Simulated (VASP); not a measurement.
# BiIr in VASP: a series of runs

The runs below take BiIr through single point, with PBE, r2SCAN.

Everything below comes from runs of VASP 6.6.1. Logs are shortened: lines on timing, memory, paths and dates and some standing lists are left out, and cuts for length are marked.

## Step 1: The cell of the first run

Symmetry: F-43m, No. 216, cubic system. The conventional cell has a = 6.333 Å, b = 6.333 Å, c = 6.333 Å, α = 90.00°, β = 90.00°, γ = 90.00°. Within 3.6 Å of Ir (site symmetry -43m) lie 4 Bi at 2.74 Å. Within 3.6 Å of Bi (site symmetry -43m) lie 4 Ir at 2.74 Å.

## Step 2: Single point, PBE (31.75 Å³/atom)

File INCAR:

```
SYSTEM = BiIr
  PREC = Accurate
  ENCUT = 500
  EDIFF = 1E-6
  ISMEAR = 0
  SIGMA = 0.05
  LREAL = .False.
  LASPH = .True.
  NELM = 120
  ALGO = Normal
  ISIF = 2
  LWAVE = .False.
  LCHARG = .False.
  GGA = PE
  NBANDS = 19
  GGA_COMPAT = .False.
```

File KPOINTS:

```
Automatic mesh
0
Gamma
  10 10 10
  0 0 0
```

File POSCAR:

```
BiIr
1.0
    0.0000000000      3.1664954833      3.1664954833
    3.1664954833      0.0000000000      3.1664954833
    3.1664954833      3.1664954833      0.0000000000
Ir Bi
1 1
Direct
    0.0000000000      0.0000000000      0.0000000000
    0.2500000000      0.2500000000      0.2500000000
```

Potentials or basis: VASP PAW PBE potentials, release 64 (Ir, Bi_d).

Launch:

```
> cat potpaw_PBE.64/Ir/POTCAR potpaw_PBE.64/Bi_d/POTCAR > POTCAR
> mpirun -np 1 vasp_std > vasp.out
```

OUTCAR:

```text
SYSTEM = BiIr
   PREC = Accurate
   ENCUT = 500
   EDIFF = 1E-6
   ISMEAR = 0
   LREAL = .False.
   LASPH = .True.
   NELM = 120
   ISIF = 2
   GGA = PE

 ion  position               nearest neighbor table
   1  0.000  0.000  0.000-   2 2.74   2 2.74   2 2.74   2 2.74
   2  0.250  0.250  0.250-   1 2.74   1 2.74   1 2.74   1 2.74

  LATTYP: Found a face centered cubic cell.
 ALAT       =     6.3329909666

  Lattice vectors:

 A1 = (   0.0000000000,   3.1664954833,   3.1664954833)
 A2 = (   3.1664954833,   0.0000000000,   3.1664954833)
 A3 = (   3.1664954833,   3.1664954833,   0.0000000000)

Analysis of symmetry for initial positions (statically):
=====================================================================
 Subroutine PRICEL returns:
 Original cell was already a primitive cell.

 Routine SETGRP: Setting up the symmetry group for a
 face centered cubic supercell.

 Subroutine GETGRP returns: Found 24 space group operations
 (whereof 24 operations were pure point group operations)
 out of a pool of 48 trial point group operations.

The static configuration has the point symmetry T_d .

Analysis of symmetry for dynamics (positions and initial velocities):
=====================================================================
 Subroutine PRICEL returns:
 Original cell was already a primitive cell.

 Routine SETGRP: Setting up the symmetry group for a
 face centered cubic supercell.

 Subroutine GETGRP returns: Found 24 space group operations
 (whereof 24 operations were pure point group operations)
 out of a pool of 48 trial point group operations.

The dynamic configuration has the point symmetry T_d .

 Subroutine INISYM returns: Found 24 space group operations
 (whereof 24 operations are pure point group operations),
 and found     1 'primitive' translations

----------------------------------------------------------------------------------------

                                     Primitive cell

  volume of cell :      63.4990

  direct lattice vectors                    reciprocal lattice vectors
     0.000000000  3.166495483  3.166495483    -0.157903273  0.157903273  0.157903273
     3.166495483  0.000000000  3.166495483     0.157903273 -0.157903273  0.157903273
     3.166495483  3.166495483  0.000000000     0.157903273  0.157903273 -0.157903273

  length of vectors
     4.478100858  4.478100858  4.478100858     0.273496491  0.273496491  0.273496491

  position of ions in fractional coordinates (direct lattice)
[... 77 lines left out ...]
   ENCUT  =  500.0 eV  36.75 Ry    6.06 a.u.   8.16  8.16  8.16*2*pi/ulx,y,z
   NELM   =    120;   NELMIN=  2; NELMDL= -5     # of ELM steps
   EDIFF  = 0.1E-05   stopping-criterion for ELM
   LREAL  =      F    real-space projection
   EDIFFG = 0.1E-04   stopping-criterion for IOM
   NSW    =      0    number of steps for IOM
   IBRION =     -1    ionic relax: 0-MD 1-quasi-New 2-CG
   NFREE  =      0    steps in history (QN), initial steepest desc. (CG)
   ISIF   =      2    stress and relaxation
   ISYM   =      2    0-nonsym 1-usesym 2-fastsym
   POTIM  = 0.5000    time-step for ionic-motion
   TEBEG  =    0.0;   TEEND  =   0.0 temperature during run
   PSTRESS=    0.0 pullay stress
   NELECT =      24.0000    total number of electrons
   NUPDOWN=      -1.0000    fix difference up-down
   EMIN   =  10.00;   EMAX   =-10.00  energy-range for DOS
   EFERMI =   0.00;   METHOD = LEGACY
   ISMEAR =     0;   SIGMA  =   0.05  broadening in eV -4-tet -1-fermi 0-gaus
   EFERMI_NEDOS =   21; number of points for ismear=-14 and -15
   IALGO  =     38    algorithm
   IMIX   =      4    mixing-type and parameters
     AMIX     =   0.40;   BMIX     =  1.00
     AMIX_MAG =   1.60;   BMIX_MAG =  1.00
  volume/ion in A,a.u.               =      31.75       214.26
  Fermi-wavevector in a.u.,A,eV,Ry     =   1.183649  2.236773 19.062111  1.401026
  Thomas-Fermi vector in A             =   2.319879
   LORBIT       =      0    0 simple, 1 ext, 2 COOP (PROOUT), +10 PAW based schemes
   GGA     = PE    functional components
   LHFCALC =     F    Hartree Fock is set to
   AEXX    =    0.0000 exact exchange contribution
   IVDW    =     0    specifies the selected vdW correction
   LEPSILON=     F    determine dielectric tensor
   LRPA    =     F    only Hartree local field effects (RPA)
 non-spin polarized calculation
 Gauss-broadening in eV      SIGMA  =   0.05
  energy-cutoff  :      500.00
  volume of cell :       63.50
 maximum number of plane-waves:      1639
 NGX is ok and might be reduce to    36
   NGX = 17   NGY = 17   NGZ = 17

 number of electron      24.0000003 magnetization

 Free energy of the ion-electron system (eV)
  ---------------------------------------------------
  ext. energy  EPLUGINS =         0.00000000
  ---------------------------------------------------
  free energy    TOTEN  =       -11.31862878 eV

  energy without entropy =      -11.31752218  energy(sigma->0) =      -11.31807548

 E-fermi :   4.2631     XC(G=0):  -9.4487

 val. band max:        4.2573154857   @ k =  -0.4000   0.3000   0.0000
 cond. band min:       4.3501185251   @ k =  -0.2000   0.2000   0.0000
 fundamental gap:      0.0928030394
 Fermi energy:         4.2631461045

 k-point     1 :       0.0000    0.0000    0.0000
  band No.  band energies     occupation
      1     -18.2459      2.00000
      2     -18.2459      2.00000
      3     -18.2459      2.00000
      4     -18.2147      2.00000
      5     -18.2147      2.00000
      6      -7.2118      2.00000
[... 505 lines left out ...]
      6      -6.4065      2.00000
[... 11 lines left out ...]
     18      14.3282      0.00000
     19      15.3499      0.00000

 [... further k-points ...]

------------------------ aborting loop because EDIFF is reached ----------------------------------------

  FORCE on cell =-STRESS in cart. coord.  units (eV):
  Direction    XX          YY          ZZ          XY          YZ          ZX
  --------------------------------------------------------------------------------------
  -------------------------------------------------------------------------------------
  Total       -2.4932933     -2.4932933     -2.4932933      0.0000000      0.0000000     -0.0000000
  in kB      -62.9096593    -62.9096593    -62.9096593      0.0000000      0.0000000     -0.0000000
  external PRESSURE =     -62.9096593 kB  Pullay stress =       0.0000000 kB

 VOLUME and BASIS-vectors are now :
 -----------------------------------------------------------------------------
  energy-cutoff  :      500.00
  volume of cell :       63.50
      direct lattice vectors                 reciprocal lattice vectors
     0.000000000  3.166495483  3.166495483    -0.157903273  0.157903273  0.157903273
     3.166495483  0.000000000  3.166495483     0.157903273 -0.157903273  0.157903273
     3.166495483  3.166495483  0.000000000     0.157903273  0.157903273 -0.157903273

 POSITION                                       TOTAL-FORCE (eV/Angst)
 -----------------------------------------------------------------------------------
      0.00000      0.00000      0.00000        -0.000000      0.000000      0.000000
      1.58325      1.58325      1.58325         0.000000     -0.000000     -0.000000
 -----------------------------------------------------------------------------------
    total drift:                                0.000000      0.000000      0.000000

  FREE ENERGIE OF THE ION-ELECTRON SYSTEM (eV)
  ---------------------------------------------------
  free  energy   TOTEN  =       -11.3186287783 eV

  energy  without entropy=      -11.3175221817  energy(sigma->0) =      -11.31807548
```

stdout:

```text
POSCAR found type information on POSCAR IrBi
 POSCAR found :  2 types and       2 ions
 scaLAPACK will be used
 LDA part: xc-table for (Slater+PW92), standard interpolation
 POSCAR, INCAR and KPOINTS ok, starting setup
 FFT: planning ... GRIDC
 FFT: planning ... GRID_SOFT
 FFT: planning ... GRID
 WAVECAR not read
 entering main loop
```

It took 22 s on 1 thread of Intel Xeon 6975P-C (Granite Rapids), shared host; peak memory 0.23 GiB.

What came out:

* Free energy: -11.3186 eV
* Pressure: -6.3 GPa
* Band gap on the k mesh: zero (bands 12 and 13 overlap by 2.22 eV)

Levels at points of the mesh, in eV from the Fermi level:
```tsv
k point	band 8	band 9	band 10	band 11	band 12	band 13	band 14	band 15	band 16	band 17
(0.00, 0.00, 0.00)	-2.97	-2.97	-1.29	-1.29	1.77	4.27	4.27	4.27	6.43	6.43
(0.50, 0.00, 0.00)	-2.72	-2.72	-1.23	-1.23	-1.11	2.31	2.31	3.30	7.67	7.67
(0.50, 0.50, 0.00)	-2.05	-2.05	-1.35	-1.18	-1.14	0.15	0.15	4.56	5.01	11.30
```

Caveat: the cell stands under tension; spin-orbit coupling is left out, which moves the levels of the heavy elements.

## Step 3: Single point, r2SCAN

This run uses another cell than the first one, of 28.86 Å³/atom.

File POSCAR:

```
BiIr
1.0
    0.0000000000      3.0674769725      3.0674769725
    3.0674769725      0.0000000000      3.0674769725
    3.0674769725      3.0674769725      0.0000000000
Ir Bi
1 1
Direct
    0.0000000000      0.0000000000      0.0000000000
    0.2500000000      0.2500000000      0.2500000000
```

File INCAR.step1:

```
ALGO = Normal
EDIFF = 1E-5
ENCUT = 550
GGA = PE
GGA_COMPAT = F
ISMEAR = 0
LASPH = T
LCHARG = F
LREAL = F
LWAVE = T
NBANDS = 19
NELM = 120
PREC = Accurate
SIGMA = 0.05
```

File INCAR.step2:

```
ALGO = Normal
EDIFF = 1E-6
ENCUT = 550
GGA_COMPAT = F
ISIF = 2
ISMEAR = 0
ISTART = 1
LASPH = T
LCHARG = F
LMIXTAU = T
LREAL = F
LWAVE = F
METAGGA = R2SCAN
NBANDS = 19
NELM = 120
PREC = Accurate
SIGMA = 0.05
```

File KPOINTS:

```
k-points
0
Gamma
  10 10 10
```

Potentials or basis: VASP PAW PBE potentials, release 64 (Ir, Bi_d).

Launch:

```
> cat potpaw_PBE.64/Ir/POTCAR potpaw_PBE.64/Bi_d/POTCAR > POTCAR
> cp INCAR.step1 INCAR
> mpirun -np 1 vasp_std > vasp.out
> cp INCAR.step2 INCAR
> mpirun -np 1 vasp_std > vasp.out
```

Run time: 89 s. Hardware: 1 thread of Intel Xeon 6975P-C (Granite Rapids), shared host; peak memory 0.25 GiB.

Results (log left out):

| Property | Result |
| --- | --- |
| Free energy | -109.5922 eV |
| Pressure | -2.2 GPa |
| Band gap on the k mesh | zero (bands 12 and 13 overlap by 3.15 eV) |

Levels at points of the mesh, in eV from the Fermi level:
```csv
k point,band 10,band 11,band 12,band 13,band 14,band 15
"(0.00, 0.00, 0.00)",-1.69,-1.69,2.59,5.03,5.03,5.03
"(0.50, 0.00, 0.00)",-1.59,-1.59,-1.36,2.61,2.61,3.98
"(0.50, 0.50, 0.00)",-1.66,-1.58,-1.40,0.05,0.05,5.15
```

Caveat: the PAW data sets were made with another functional, which shifts forces and pressure a little; spin-orbit coupling is left out, which moves the levels of the heavy elements.

[end of part 1 of 2]

The gap in the log of VASP goes by the Fermi energy; the results here count the filled bands.